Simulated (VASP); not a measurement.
**Cs: single point with r2SCAN**

Cs:

```
Cs
1.0
    -2.43434    2.43434    2.00825
     2.43434   -2.43434    2.00825
     2.43434    2.43434   -2.00825
Cs
1
Cartesian
  0.0000 0.0000 0.0000
```

```yaml
Program: VASP 6.6.1
Task: single point
Functional: r2SCAN
Potentials_or_basis: VASP PAW PBE potentials, release 64 (Cs_sv)
Cutoff: 550 eV
k_mesh: 6 × 6 × 6
Occupations: fermi-dirac, width 0.1 eV
Spin: non-collinear spin, zero start, spin-orbit coupling
Starting_moments: "[[0.0, 0.0, 0.0]] μB"
```

- Pressure: 5.3 GPa
- Net moment: 0.00 μB per cell
- Valence electrons inside the program's atomic spheres: Cs 6.61

Stress tensor (GPa, compression positive):
```
5.45 0.00 0.00
0.00 5.45 0.00
0.00 0.00 4.90
```

Moments on the atoms (μB; x, y, z):
```
Cs  0.00 0.00 0.00
```

It took 9.3 min on 1 thread of Intel Xeon 8259CL (shared host), peak memory 0.34 GiB.

Caveat: the cell stands under pressure; the PAW data sets were made with another functional, which shifts forces and pressure a little.
